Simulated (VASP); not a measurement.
# BN (F-43m) in VASP: a series of runs

Runs on BN. Level: r2SCAN+rVV10. Tasks: single point, relaxation of cell and atoms.

All numbers are computed with VASP 6.6.1; they aren't measurements. Logs are shortened: lines on timing, memory, paths and dates and some standing lists are left out, and cuts for length are marked.

### 1 The cell of the first run

Symmetry: F-43m, No. 216, cubic system. The conventional cell has a = 3.610 Å, b = 3.610 Å, c = 3.610 Å, α = 90.00°, β = 90.00°, γ = 90.00°. B (site symmetry -43m) has 4 N at 1.56 Å within 2.1 Å. N (site symmetry -43m) has 4 B at 1.56 Å within 2.1 Å.

### 2 Single point, r2SCAN+rVV10

Input file POSCAR:

```
BN
1.0
    0.0000000000      1.8050000000      1.8050000000
    1.8050000000      0.0000000000      1.8050000000
    1.8050000000      1.8050000000      0.0000000000
B N
1 1
Direct
    0.0000000000      0.0000000000      0.0000000000
    0.2500000000      0.2500000000      0.2500000000
```

Input file INCAR.step1:

```
SYSTEM = BN
PREC = Accurate
ENCUT = 660
ISMEAR = 0
SIGMA = 0.1
LREAL = .FALSE.
LASPH = .TRUE.
NELM = 120
NBANDS = 11
GGA = PE
ALGO = Normal
EDIFF = 1E-5
LWAVE = .TRUE.
LCHARG = .FALSE.
GGA_COMPAT = .FALSE.
```

Input file INCAR.step2:

```
SYSTEM = BN
PREC = Accurate
ENCUT = 660
EDIFF = 1E-6
ISMEAR = 0
SIGMA = 0.1
LREAL = .FALSE.
LASPH = .TRUE.
NELM = 120
ALGO = Normal
ISIF = 2
LWAVE = .FALSE.
LCHARG = .FALSE.
METAGGA = R2SCAN
LMIXTAU = .TRUE.
LUSE_VDW = .TRUE.
IVDW_NL = 2
BPARAM = 11.95
CPARAM = 0.0093
NBANDS = 11
ISTART = 1
GGA_COMPAT = .FALSE.
```

Input file KPOINTS:

```
regular mesh
0
G
  8 8 8
  0 0 0
```

Potentials or basis: VASP PAW PBE potentials, release 64 (B, N).

The run is started by

```bash
$ cat potpaw_PBE.64/B/POTCAR potpaw_PBE.64/N/POTCAR > POTCAR
$ cp INCAR.step1 INCAR
$ mpirun -np 1 vasp_std > vasp.out
$ cp INCAR.step2 INCAR
$ mpirun -np 1 vasp_std > vasp.out
```

OUTCAR:

```text
SYSTEM = BN
   PREC = Accurate
   ENCUT = 660
   EDIFF = 1E-6
   ISMEAR = 0
   LREAL = .FALSE.
   LASPH = .TRUE.
   NELM = 120
   ISIF = 2
   METAGGA = R2SCAN
   IVDW_NL = 2
   BPARAM = 11.95
   ISTART = 1

 ion  position               nearest neighbor table
   1  0.000  0.000  0.000-   2 1.56   2 1.56   2 1.56   2 1.56
   2  0.250  0.250  0.250-   1 1.56   1 1.56   1 1.56   1 1.56

  LATTYP: Found a face centered cubic cell.
 ALAT       =     3.6100000000

  Lattice vectors:

 A1 = (   0.0000000000,   1.8050000000,   1.8050000000)
 A2 = (   1.8050000000,   0.0000000000,   1.8050000000)
 A3 = (   1.8050000000,   1.8050000000,   0.0000000000)

Analysis of symmetry for initial positions (statically):
=====================================================================
 Subroutine PRICEL returns:
 Original cell was already a primitive cell.

 Routine SETGRP: Setting up the symmetry group for a
 face centered cubic supercell.

 Subroutine GETGRP returns: Found 24 space group operations
 (whereof 24 operations were pure point group operations)
 out of a pool of 48 trial point group operations.

The static configuration has the point symmetry T_d .

Analysis of symmetry for dynamics (positions and initial velocities):
=====================================================================
 Subroutine PRICEL returns:
 Original cell was already a primitive cell.

 Routine SETGRP: Setting up the symmetry group for a
 face centered cubic supercell.

 Subroutine GETGRP returns: Found 24 space group operations
 (whereof 24 operations were pure point group operations)
 out of a pool of 48 trial point group operations.

The dynamic configuration has the point symmetry T_d .

 Subroutine INISYM returns: Found 24 space group operations
 (whereof 24 operations are pure point group operations),
 and found     1 'primitive' translations

----------------------------------------------------------------------------------------

                                     Primitive cell

  volume of cell :      11.7615

  direct lattice vectors                    reciprocal lattice vectors
     0.000000000  1.805000000  1.805000000    -0.277008310  0.277008310  0.277008310
     1.805000000  0.000000000  1.805000000     0.277008310 -0.277008310  0.277008310
     1.805000000  1.805000000  0.000000000     0.277008310  0.277008310 -0.277008310

  length of vectors
     2.552655480  2.552655480  2.552655480     0.479792467  0.479792467  0.479792467

  position of ions in fractional coordinates (direct lattice)
     0.000000000  0.000000000  0.000000000
     0.250000000  0.250000000  0.250000000

  ion indices of the primitive-cell ions
   primitive index   ion index
                 1           1
                 2           2

----------------------------------------------------------------------------------------

 KPOINTS: regular mesh

Automatic generation of k-mesh.
 Grid dimensions read from file:
 generate k-points for:    8    8    8

 Generating k-lattice:

  Cartesian coordinates                     Fractional coordinates (reciprocal lattice)
    -0.034626039  0.034626039  0.034626039     0.125000000  0.000000000  0.000000000
     0.034626039 -0.034626039  0.034626039     0.000000000  0.125000000  0.000000000
     0.034626039  0.034626039 -0.034626039     0.000000000  0.000000000  0.125000000

  Length of vectors
     0.059974058  0.059974058  0.059974058

  Shift w.r.t. Gamma in fractional coordinates (k-lattice)
     0.000000000  0.000000000  0.000000000

 Subroutine IBZKPT returns following result:
 ===========================================

 Found     29 irreducible k-points:

 Following reciprocal coordinates:
            Coordinates               Weight
  0.000000  0.000000  0.000000      1.000000
  0.125000  0.000000  0.000000      8.000000
  0.250000  0.000000  0.000000      8.000000
  0.375000  0.000000  0.000000      8.000000
  0.500000  0.000000  0.000000      4.000000
  0.125000  0.125000  0.000000      6.000000
[... 16 lines left out ...]
  0.500000  0.250000  0.125000     48.000000
 -0.375000  0.250000  0.125000     24.000000
 [... further k-points ...]
   k-points           NKPTS =     29   k-points in BZ     NKDIM =     29   number of bands    NBANDS=     11
   number of dos      NEDOS =    301   number of ions     NIONS =      2
   total plane-waves  NPLWV =  13824
   dimension x,y,z NGX =    24 NGY =   24 NGZ =   24
   dimension x,y,z NGXF=    48 NGYF=   48 NGZF=   48
   ions per type =               1   1
   NGX,Y,Z   is equivalent  to a cutoff of  15.63, 15.63, 15.63 a.u.
   NGXF,Y,Z  is equivalent  to a cutoff of  31.26, 31.26, 31.26 a.u.
 SYSTEM =  BN
   PREC   = accura    normal or accurate (medium, high low for compatibility)
   ISTART =      1    job   : 0-new  1-cont  2-samecut
   ICHARG =      0    charge: 1-file 2-atom 10-const
   ISPIN  =      1    spin polarized calculation?
   LNONCOLLINEAR =      F non collinear calculations
   LSORBIT =      F    spin-orbit coupling
   LASPH  =      T    aspherical Exc in radial PAW
   ENCUT  =  660.0 eV  48.51 Ry    6.96 a.u.   5.35  5.35  5.35*2*pi/ulx,y,z
   NELM   =    120;   NELMIN=  2; NELMDL=  0     # of ELM steps
   EDIFF  = 0.1E-05   stopping-criterion for ELM
   LREAL  =      F    real-space projection
   EDIFFG = 0.1E-04   stopping-criterion for IOM
   NSW    =      0    number of steps for IOM
   IBRION =     -1    ionic relax: 0-MD 1-quasi-New 2-CG
   NFREE  =      0    steps in history (QN), initial steepest desc. (CG)
   ISIF   =      2    stress and relaxation
   ISYM   =      2    0-nonsym 1-usesym 2-fastsym
   POTIM  = 0.5000    time-step for ionic-motion
   TEBEG  =    0.0;   TEEND  =   0.0 temperature during run
   PSTRESS=    0.0 pullay stress
   NELECT =       8.0000    total number of electrons
   NUPDOWN=      -1.0000    fix difference up-down
   EMIN   =  10.00;   EMAX   =-10.00  energy-range for DOS
   EFERMI =   0.00;   METHOD = LEGACY
   ISMEAR =     0;   SIGMA  =   0.10  broadening in eV -4-tet -1-fermi 0-gaus
   EFERMI_NEDOS =   21; number of points for ismear=-14 and -15
   IALGO  =     38    algorithm
   IMIX   =      4    mixing-type and parameters
     AMIX     =   0.40;   BMIX     =  1.00
     AMIX_MAG =   1.60;   BMIX_MAG =  1.00
  volume/ion in A,a.u.               =       5.88        39.69
  Fermi-wavevector in a.u.,A,eV,Ry     =   1.439741  2.720715 28.202882  2.072853
  Thomas-Fermi vector in A             =   2.558563
   LORBIT       =      0    0 simple, 1 ext, 2 COOP (PROOUT), +10 PAW based schemes
   METAGGA = R2SCAN    functional components
   LHFCALC =     F    Hartree Fock is set to
   AEXX    =    0.0000 exact exchange contribution
   IVDW_NL    =     2    kernel type
   BPARAM     =11.9500
   IVDW    =     0    specifies the selected vdW correction
   LEPSILON=     F    determine dielectric tensor
   LRPA    =     F    only Hartree local field effects (RPA)
 non-spin polarized calculation
 Gauss-broadening in eV      SIGMA  =   0.10
  energy-cutoff  :      660.00
  volume of cell :       11.76
 maximum number of plane-waves:       469
 NGX is ok and might be reduce to    24

 number of electron       8.0000000 magnetization

 Free energy of the ion-electron system (eV)
  ---------------------------------------------------
  ext. energy  EPLUGINS =         0.00000000
  ---------------------------------------------------
  free energy    TOTEN  =       -19.07530869 eV

  energy without entropy =      -19.07530869  energy(sigma->0) =      -19.07530869

 E-fermi :   7.7102     XC(G=0): -13.7018

 val. band max:        7.2967450939   @ k =   0.0000   0.0000   0.0000
 cond. band min:      12.2340691938   @ k =   0.5000   0.5000   0.0000
 fundamental gap:      4.9373240999
 Fermi energy:         7.7101524259

 k-point     1 :       0.0000    0.0000    0.0000
  band No.  band energies     occupation
      1     -14.0564      2.00000
      2       7.2967      2.00000
      3       7.2967      2.00000
      4       7.2967      2.00000
      5      16.8340      0.00000
      6      16.8340      0.00000
      7      16.8340      0.00000
      8      18.3963      0.00000
      9      33.4487      0.00000
     10      36.0748      0.00000
     11      36.0748      0.00000

 k-point     2 :       0.1250    0.0000    0.0000
  band No.  band energies     occupation
      1     -13.6627      2.00000
      2       5.3281      2.00000
      3       6.9021      2.00000
      4       6.9021      2.00000
      5      17.2181      0.00000
      6      17.4360      0.00000
      7      17.4360      0.00000
      8      19.6544      0.00000
      9      32.9754      0.00000
     10      32.9954      0.00000
     11      32.9954      0.00000

 k-point     3 :       0.2500    0.0000    0.0000
  band No.  band energies     occupation
      1     -12.5224      2.00000
      2       1.5510      2.00000
      3       6.1228      2.00000
      4       6.1228      2.00000
      5      17.6562      0.00000
      6      18.4293      0.00000
      7      18.4293      0.00000
      8      21.8674      0.00000
      9      31.9340      0.00000
     10      31.9340      0.00000
     11      32.0757      0.00000

 k-point     4 :       0.3750    0.0000    0.0000
  band No.  band energies     occupation
      1     -10.8527      2.00000
      2      -2.0432      2.00000
      3       5.4993      2.00000
      4       5.4994      2.00000
      5      17.9925      0.00000
      6      18.7839      0.00000
      7      18.7839      0.00000
      8      23.2725      0.00000
      9      31.9074      0.00000
     10      33.6443      0.00000
     11      33.6443      0.00000

 k-point     5 :       0.5000    0.0000    0.0000
  band No.  band energies     occupation
      1      -9.7325      2.00000
      2      -3.8454      2.00000
      3       5.2725      2.00000
      4       5.2725      2.00000
      5      18.1166      0.00000
      6      18.7725      0.00000
      7      18.7725      0.00000
      8      23.7022      0.00000
      9      32.1742      0.00000
     10      35.6407      0.00000
     11      35.6899      0.00000
[... 211 lines left out ...]
 k-point    21 :       0.5000    0.5000    0.0000
  band No.  band energies     occupation
      1      -8.3054      2.00000
      2      -2.0633      2.00000
      3       2.1720      2.00000
      4       2.1720      2.00000
      5      12.2341      0.00000
      6      17.1025      0.00000
      7      26.6146      0.00000
      8      26.6146      0.00000
      9      29.5272      0.00000
     10      36.2009      0.00000
     11      42.5095      0.00000

 k-point    22 :       0.3750    0.2500    0.1250
  band No.  band energies     occupation
      1     -11.5518      2.00000
      2       1.3004      2.00000
      3       3.1830      2.00000
      4       5.1854      2.00000
      5      16.5607      0.00000
      6      20.0248      0.00000
      7      20.7463      0.00000
      8      21.6012      0.00000
      9      27.9178      0.00000
     10      34.3613      0.00000
     11      36.1091      0.00000

 k-point    23 :       0.5000    0.2500    0.1250
  band No.  band energies     occupation
      1      -9.9968      2.00000
      2      -1.3107      2.00000
      3       2.3187      2.00000
      4       4.2232      2.00000
      5      17.3996      0.00000
      6      19.4799      0.00000
      7      21.9723      0.00000
      8      22.9968      0.00000
      9      28.6517      0.00000
     10      33.8938      0.00000
     11      36.3314      0.00000

 k-point    24 :      -0.3750    0.2500    0.1250
  band No.  band energies     occupation
      1      -9.0062      2.00000
      2      -2.8113      2.00000
      3       2.2347      2.00000
      4       3.7031      2.00000
      5      17.5986      0.00000
      6      19.2598      0.00000
      7      22.6884      0.00000
      8      24.2293      0.00000
      9      27.9393      0.00000
     10      34.6316      0.00000
     11      36.2887      0.00000

 [... further k-points ...]

------------------------ aborting loop because EDIFF is reached ----------------------------------------

  FORCE on cell =-STRESS in cart. coord.  units (eV):
  Direction    XX          YY          ZZ          XY          YZ          ZX
  --------------------------------------------------------------------------------------
  -------------------------------------------------------------------------------------
  Total        0.0141856      0.0141856      0.0141856      0.0000000      0.0000000      0.0000000
  in kB        1.9324025      1.9324025      1.9324025      0.0000000      0.0000000      0.0000000
  external PRESSURE =       1.9324025 kB  Pullay stress =       0.0000000 kB

 VOLUME and BASIS-vectors are now :
 -----------------------------------------------------------------------------
  energy-cutoff  :      660.00
  volume of cell :       11.76
      direct lattice vectors                 reciprocal lattice vectors
     0.000000000  1.805000000  1.805000000    -0.277008310  0.277008310  0.277008310
     1.805000000  0.000000000  1.805000000     0.277008310 -0.277008310  0.277008310
     1.805000000  1.805000000  0.000000000     0.277008310  0.277008310 -0.277008310

 POSITION                                       TOTAL-FORCE (eV/Angst)
 -----------------------------------------------------------------------------------
      0.00000      0.00000      0.00000         0.000000      0.000000      0.000000
      0.90250      0.90250      0.90250        -0.000000     -0.000000     -0.000000
 -----------------------------------------------------------------------------------
    total drift:                                0.000000      0.000000      0.000000

  FREE ENERGIE OF THE ION-ELECTRON SYSTEM (eV)
  ---------------------------------------------------
  free  energy   TOTEN  =       -19.0753086881 eV

  energy  without entropy=      -19.0753086881  energy(sigma->0) =      -19.07530869
```

Run time: 41 s. Hardware: 1 thread of Intel Xeon (Emerald Rapids), shared host; peak memory 0.2 GiB.

What came out:

```
Free energy            : -19.0753 eV
Pressure               : 0.2 GPa
Band gap on the k mesh : 4.94 eV (least direct gap 9.54 eV)
```

Caveat: the PAW data sets were made with another functional, which shifts forces and pressure a little. A k mesh can miss the band edges.

[end of part 1 of 2]
